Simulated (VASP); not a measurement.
# Mg (a cell with a defect) in VASP: single point with PBE

Aim: the single point of Mg (a cell with a defect) with PBE.

All numbers are computed with VASP 6.6.1; they aren't measurements. Logs are shortened: lines on timing, memory, paths and dates and some standing lists are left out, and cuts for length are marked.

## (1) The cell of the first run

The cell holds a defect, 19 atoms: a = 8.460 Å, b = 8.460 Å, c = 8.460 Å, α = 106.60°, β = 106.60°, γ = 115.38°.

## (2) Single point, PBE

File INCAR:

```
SYSTEM = Mg
ALGO = Normal ; EDIFF = 1E-6
ENCUT = 520 ; GGA = PE
GGA_COMPAT = .False. ; ISIF = 2
ISMEAR = 0 ; LASPH = .True.
LCHARG = .True. ; LELF = .True.
LREAL = .False. ; LVHAR = .True.
LWAVE = .False. ; NBANDS = 34
NELM = 120 ; PREC = Accurate
SIGMA = 0.1
```

File KPOINTS:

```
k-points
0
Gamma
  4 4 4
  0 0 0
```

File POSCAR:

```
Mg
1.0
    4.5221932693      2.2610966347      6.7832899040
    4.5221932693     -2.2610966347     -6.7832899040
   -4.5221932693      6.7832899040     -2.2610966347
Mg
19
Direct
    0.6396533779      0.9491276344      0.1000520705
    0.2456477939      0.7506915777      0.4882991656
    0.1603618989      0.4441231014      0.1002024843
    0.5947272794      0.7989689703      0.3988079882
    0.5112842071      0.5012662805      0.0007410121
    0.9447237536      0.8589947330      0.3109322217
    0.2097184361      0.5936159160      0.7911948886
    0.1006299539      0.3007134412      0.3985838934
    0.5571047388      0.6512686930      0.7014722749
   -0.0064681225      0.0099674422      0.0023881332
    0.4511630703      0.3423150467      0.2995483208
    0.9016526621      0.6975225542      0.6061933307
    0.8016817690      0.4015227992      0.1977382537
    0.0487401769      0.1486408165      0.7008448802
    0.4021443781      0.2018690369      0.6006376195
    0.9591944531      0.6342988743      0.9733484479
    0.7503083566      0.2516538176      0.5025801563
    0.3432518930      0.0434689957      0.9018284618
    0.6969799193      0.1074703515      0.7996063823
```

Potentials or basis: VASP PAW PBE potentials, release 64 (Mg).

Started as:

```sh
cat potpaw_PBE.64/Mg/POTCAR > POTCAR
mpirun -np 1 vasp_std > vasp.out
```

OUTCAR:

```text
SYSTEM = Mg
   EDIFF = 1E-6
   ENCUT = 520
   GGA = PE
   ISIF = 2
   ISMEAR = 0
   LASPH = .True.
   LREAL = .False.
   NELM = 120
   PREC = Accurate

 ion  position               nearest neighbor table
   1  0.640  0.949  0.100-   7 3.13  18 3.13   4 3.18  17 3.19  10 3.20  13 3.20   6 3.20   5 3.22
                             9 3.24   8 3.25  19 3.25
   2  0.246  0.751  0.488-   4 3.14  13 3.15  15 3.18   6 3.19   3 3.19   8 3.22  19 3.23  12 3.23
                             7 3.24  18 3.27   9 3.31
   3  0.160  0.444  0.100-  16 2.99  10 3.05   4 3.13  14 3.14  11 3.15   8 3.17   5 3.19   2 3.19
                            19 3.25   7 3.27  13 3.27
   4  0.595  0.799  0.399-   6 3.12   3 3.13   2 3.14   1 3.18   9 3.19  17 3.20  14 3.22  19 3.22
                             5 3.23  11 3.26  12 3.27
   5  0.511  0.501  0.001-  13 3.13   6 3.15  15 3.17   9 3.19   7 3.19   3 3.19   1 3.22   4 3.23
                            18 3.24  11 3.25  14 3.26  16 3.56
   6  0.945  0.859  0.311-  16 3.01  14 3.09   4 3.12   8 3.14   5 3.15   2 3.19   1 3.20  12 3.21
                            15 3.21  13 3.25  10 3.27
   7  0.210  0.594  0.791-  16 3.03   8 3.10   9 3.12   1 3.13  14 3.16   5 3.19  18 3.21  17 3.22
                            12 3.23   2 3.24   3 3.27
   8  0.101  0.301  0.399-   7 3.10  10 3.12   6 3.14   3 3.17  13 3.20  15 3.21  11 3.21  17 3.22
                             2 3.22  14 3.23   9 3.23   1 3.25
   9  0.557  0.651  0.701-   7 3.12  12 3.14  10 3.15  15 3.18   5 3.19   4 3.19  11 3.22   8 3.23
[... 7 lines left out ...]
  13  0.802  0.402  0.198-   5 3.13  19 3.15   2 3.15  11 3.20   8 3.20   1 3.20  17 3.24  12 3.24
                            18 3.25   6 3.25  16 3.25   3 3.27
  14  0.049  0.149  0.701-   6 3.09   3 3.14   7 3.16  10 3.17  18 3.20  17 3.20   4 3.22  12 3.22
                            15 3.22  19 3.22   8 3.23   5 3.26
  15  0.402  0.202  0.601-  19 3.13  11 3.16   5 3.17  17 3.17   2 3.18   9 3.18   8 3.21   6 3.21
                            14 3.22  18 3.26
  16  0.959  0.634  0.973-   3 2.99  10 2.99   6 3.01   7 3.03  12 3.24  13 3.25   5 3.56  19 3.59
                             9 3.61  17 3.63
  17  0.750  0.252  0.503-  11 3.14  19 3.15  12 3.16  15 3.17   1 3.19  14 3.20   4 3.20   7 3.22
                             8 3.22  13 3.24  16 3.63
  18  0.343  0.043  0.902-   1 3.13  12 3.14  11 3.15  14 3.20   7 3.21  19 3.22  10 3.23   5 3.24
                            13 3.25  15 3.26   2 3.27
  19  0.697  0.107  0.800-  15 3.13  17 3.15  13 3.15  10 3.17  18 3.22  14 3.22   4 3.22   2 3.23
                             3 3.25   1 3.25   9 3.27  16 3.59

  LATTYP: Found a body centered tetragonal cell.
 ALAT       =    10.1119315576
 C/A-ratio  =     0.8944271910

  Lattice vectors:

 A1 = (   4.5221932693,   2.2610966347,   6.7832899040)
 A2 = (   4.5221932693,  -2.2610966347,  -6.7832899040)
 A3 = (  -4.5221932693,   6.7832899040,  -2.2610966347)

Analysis of symmetry for initial positions (statically):
=====================================================================
 Subroutine PRICEL returns:
 Original cell was already a primitive cell.

 Routine SETGRP: Setting up the symmetry group for a
 body centered tetragonal supercell.

 Subroutine GETGRP returns: Found  1 space group operations
 (whereof  1 operations were pure point group operations)
 out of a pool of 16 trial point group operations.

The static configuration has the point symmetry C_1 .

Analysis of symmetry for dynamics (positions and initial velocities):
=====================================================================
 Subroutine PRICEL returns:
 Original cell was already a primitive cell.

 Routine SETGRP: Setting up the symmetry group for a
 body centered tetragonal supercell.

 Subroutine GETGRP returns: Found  1 space group operations
 (whereof  1 operations were pure point group operations)
 out of a pool of 16 trial point group operations.

The dynamic configuration has the point symmetry C_1 .

 Subroutine INISYM returns: Found  1 space group operations
 (whereof  1 operations are pure point group operations),
 and found     1 'primitive' translations

----------------------------------------------------------------------------------------

                                     Primitive cell

  volume of cell :     462.3995

  direct lattice vectors                    reciprocal lattice vectors
     4.522193269  2.261096635  6.783289904     0.110565818  0.088452655  0.044226327
     4.522193269 -2.261096635 -6.783289904     0.110565818  0.044226327 -0.088452655
    -4.522193269  6.783289904 -2.261096635     0.000000000  0.132678982 -0.044226327

  length of vectors
[... 56 lines left out ...]
     0.027641455  0.022113164  0.011056582     0.250000000  0.000000000 -0.000000000
     0.027641455  0.011056582 -0.022113164     0.000000000  0.250000000  0.000000000
     0.000000000  0.033169746 -0.011056582     0.000000000 -0.000000000  0.250000000

  Length of vectors
     0.037084903  0.037084903  0.034963982

  Shift w.r.t. Gamma in fractional coordinates (k-lattice)
     0.000000000  0.000000000  0.000000000

 Subroutine IBZKPT returns following result:
 ===========================================

 Found     36 irreducible k-points:

 Following reciprocal coordinates:
            Coordinates               Weight
  0.000000  0.000000  0.000000      1.000000
  0.250000  0.000000  0.000000      2.000000
  0.250000  0.000000 -0.250000      2.000000
  0.000000  0.250000 -0.250000      2.000000
  0.000000  0.250000 -0.000000      2.000000
  0.500000  0.000000  0.000000      1.000000
[... 16 lines left out ...]
  0.000000  0.000000  0.250000      2.000000
  0.500000  0.500000 -0.000000      1.000000
 [... further k-points ...]
   k-points           NKPTS =     36   k-points in BZ     NKDIM =     36   number of bands    NBANDS=     34
   number of dos      NEDOS =    301   number of ions     NIONS =     19
   total plane-waves  NPLWV = 262144
   dimension x,y,z NGX =    64 NGY =   64 NGZ =   64
   dimension x,y,z NGXF=   128 NGYF=  128 NGZF=  128
   ions per type =              19
   NGX,Y,Z   is equivalent  to a cutoff of  12.58, 12.58, 12.58 a.u.
   NGXF,Y,Z  is equivalent  to a cutoff of  25.15, 25.15, 25.15 a.u.
 SYSTEM =  Mg
   PREC   = accura    normal or accurate (medium, high low for compatibility)
   ISTART =      0    job   : 0-new  1-cont  2-samecut
   ICHARG =      2    charge: 1-file 2-atom 10-const
   ISPIN  =      1    spin polarized calculation?
   LNONCOLLINEAR =      F non collinear calculations
   LSORBIT =      F    spin-orbit coupling
   LASPH  =      T    aspherical Exc in radial PAW
   ENCUT  =  520.0 eV  38.22 Ry    6.18 a.u.  15.73 15.73 15.73*2*pi/ulx,y,z
   NELM   =    120;   NELMIN=  2; NELMDL= -5     # of ELM steps
   EDIFF  = 0.1E-05   stopping-criterion for ELM
   LREAL  =      F    real-space projection
   EDIFFG = 0.1E-04   stopping-criterion for IOM
   NSW    =      0    number of steps for IOM
   IBRION =     -1    ionic relax: 0-MD 1-quasi-New 2-CG
   NFREE  =      0    steps in history (QN), initial steepest desc. (CG)
   ISIF   =      2    stress and relaxation
   ISYM   =      2    0-nonsym 1-usesym 2-fastsym
   POTIM  = 0.5000    time-step for ionic-motion
   TEBEG  =    0.0;   TEEND  =   0.0 temperature during run
   PSTRESS=    0.0 pullay stress
   NELECT =      38.0000    total number of electrons
   NUPDOWN=      -1.0000    fix difference up-down
   EMIN   =  10.00;   EMAX   =-10.00  energy-range for DOS
   EFERMI =   0.00;   METHOD = LEGACY
   ISMEAR =     0;   SIGMA  =   0.10  broadening in eV -4-tet -1-fermi 0-gaus
   EFERMI_NEDOS =   21; number of points for ismear=-14 and -15
   IALGO  =     38    algorithm
   IMIX   =      4    mixing-type and parameters
     AMIX     =   0.40;   BMIX     =  1.00
     AMIX_MAG =   1.60;   BMIX_MAG =  1.00
  volume/ion in A,a.u.               =      24.34       164.23
  Fermi-wavevector in a.u.,A,eV,Ry     =   0.711755  1.345021  6.892637  0.506595
  Thomas-Fermi vector in A             =   1.798950
   LORBIT       =      0    0 simple, 1 ext, 2 COOP (PROOUT), +10 PAW based schemes
   GGA     = PE    functional components
   LHFCALC =     F    Hartree Fock is set to
   AEXX    =    0.0000 exact exchange contribution
   IVDW    =     0    specifies the selected vdW correction
   LEPSILON=     F    determine dielectric tensor
   LRPA    =     F    only Hartree local field effects (RPA)
 non-spin polarized calculation
 Gauss-broadening in eV      SIGMA  =   0.10
  energy-cutoff  :      520.00
  volume of cell :      462.40
 maximum number of plane-waves:     12495
 NGX is ok and might be reduce to    64

 number of electron      38.0000000 magnetization

 Free energy of the ion-electron system (eV)
  ---------------------------------------------------
  ext. energy  EPLUGINS =         0.00000000
  ---------------------------------------------------
  free energy    TOTEN  =       -27.23069895 eV

  energy without entropy =      -27.17724417  energy(sigma->0) =      -27.20397156

 E-fermi :   2.3030     XC(G=0):  -8.2841

 val. band max:        2.3006969396   @ k =   0.0000   0.0000   0.0000
 cond. band min:       2.3061829510   @ k =   0.5000   0.5000   0.2500
 fundamental gap:      0.0054860114
 Fermi energy:         2.3029760226

 k-point     1 :       0.0000    0.0000    0.0000
  band No.  band energies     occupation
      1      -4.4174      2.00000
      2      -1.6143      2.00000
      3      -1.5743      2.00000
      4      -1.5516      2.00000
      5      -1.5335      2.00000
      6      -1.3188      2.00000
[... 805 lines left out ...]
     30       4.8722      0.00000
     31       4.9536      0.00000

 [... further k-points ...]

 [bands above 31 left out]

------------------------ aborting loop because EDIFF is reached ----------------------------------------

  FORCE on cell =-STRESS in cart. coord.  units (eV):
  Direction    XX          YY          ZZ          XY          YZ          ZX
  --------------------------------------------------------------------------------------
  -------------------------------------------------------------------------------------
  Total       -2.6677706     -1.5071741      0.0411608     -0.1166730     -0.0783397     -0.0756860
  in kB       -9.2436118     -5.2222378      0.1426190     -0.4042626     -0.2714407     -0.2622459
  external PRESSURE =      -4.7744102 kB  Pullay stress =       0.0000000 kB

 VOLUME and BASIS-vectors are now :
 -----------------------------------------------------------------------------
  energy-cutoff  :      520.00
  volume of cell :      462.40
      direct lattice vectors                 reciprocal lattice vectors
     4.522193269  2.261096635  6.783289904     0.110565818  0.088452655  0.044226327
     4.522193269 -2.261096635 -6.783289904     0.110565818  0.044226327 -0.088452655
    -4.522193269  6.783289904 -2.261096635     0.000000000  0.132678982 -0.044226327

 POSITION                                       TOTAL-FORCE (eV/Angst)
 -----------------------------------------------------------------------------------
      6.73232     -0.02107     -2.32548         0.011149      0.021578     -0.004421
      2.29746      2.17032     -4.52995         0.018585      0.003434     -0.001087
      2.28046      0.03809     -2.15140         0.039584      0.012977     -0.021885
      4.49908      2.24342     -2.28717         0.016505      0.025414      0.003242
      4.57560      0.02768      0.06628         0.021024      0.010894      0.002164
      6.75067      2.30299     -0.12152         0.031090      0.016266      0.022566
[... 11 lines left out ...]
     -2.32942      6.79520     -0.00561         0.004936      0.008494     -0.001963
      0.02190      6.75690      2.19083         0.012588      0.018624     -0.004246
 -----------------------------------------------------------------------------------
    total drift:                                0.000015      0.000007     -0.000010

  FREE ENERGIE OF THE ION-ELECTRON SYSTEM (eV)
  ---------------------------------------------------
  free  energy   TOTEN  =       -27.2306989484 eV

  energy  without entropy=      -27.1772441718  energy(sigma->0) =      -27.20397156
```

Run time: 13 min. Hardware: 1 thread of Oxide Virtual Turin-like, shared host; peak memory 0.76 GiB.

Results:

```
Free energy            : -27.2307 eV
Pressure               : -0.5 GPa
Largest force          : 0.396 eV/Å
Band gap on the k mesh : zero (bands 19 and 20 overlap by 1.27 eV)
```

Forces in eV/Å, atoms in the order of the input:
```
Mg   0.011  0.022 -0.004
Mg   0.019  0.003 -0.001
Mg   0.040  0.013 -0.022
Mg   0.017  0.025  0.003
Mg   0.021  0.011  0.002
Mg   0.031  0.016  0.023
Mg   0.012  0.022 -0.020
Mg   0.017  0.013  0.004
Mg   0.016  0.014  0.006
Mg   0.009  0.025  0.016
Mg   0.012  0.007  0.000
Mg   0.022 -0.008  0.003
Mg  -0.004  0.025  0.003
Mg   0.010  0.016 -0.002
Mg   0.017  0.016 -0.009
Mg  -0.285 -0.274  0.005
Mg   0.019  0.027 -0.002
Mg   0.005  0.008 -0.002
Mg   0.013  0.019 -0.004
```

Levels at points of the mesh, in eV from the Fermi level:
| k point | band 16 | band 17 | band 18 | band 19 | band 20 | band 21 | band 22 | band 23 | band 24 | band 25 |
| --- | --- | --- | --- | --- | --- | --- | --- | --- | --- | --- |
| (0.00, 0.00, 0.00) | -0.89 | -0.84 | 0.00 | 0.96 | 1.53 | 1.54 | 1.61 | 1.66 | 1.98 | 2.04 |
| (0.50, 0.00, 0.00) | -0.91 | -0.86 | -0.76 | -0.33 | -0.26 | 0.02 | 0.08 | 0.57 | 0.73 | 1.72 |
| (0.50, 0.00, 0.50) | -0.93 | -0.88 | -0.74 | -0.31 | -0.30 | 0.05 | 0.12 | 0.59 | 0.70 | 1.70 |
| (0.00, 0.50, 0.50) | -0.95 | -0.82 | -0.75 | -0.35 | -0.27 | 0.04 | 0.08 | 0.56 | 0.69 | 1.71 |
| (0.00, 0.50, 0.00) | -0.96 | -0.86 | -0.79 | -0.31 | -0.17 | -0.02 | 0.07 | 0.60 | 0.72 | 1.72 |
| (0.50, 0.50, 0.00) | -1.21 | -1.14 | -0.82 | -0.26 | -0.21 | 0.50 | 0.85 | 1.28 | 1.37 | 1.45 |
| (0.00, 0.00, 0.50) | -1.23 | -1.11 | -0.80 | -0.29 | -0.14 | 0.58 | 0.78 | 1.33 | 1.38 | 1.43 |
| (0.50, 0.50, 0.50) | -0.07 | 0.27 | 0.29 | 0.35 | 0.39 | 0.61 | 0.71 | 0.72 | 0.74 | 0.80 |
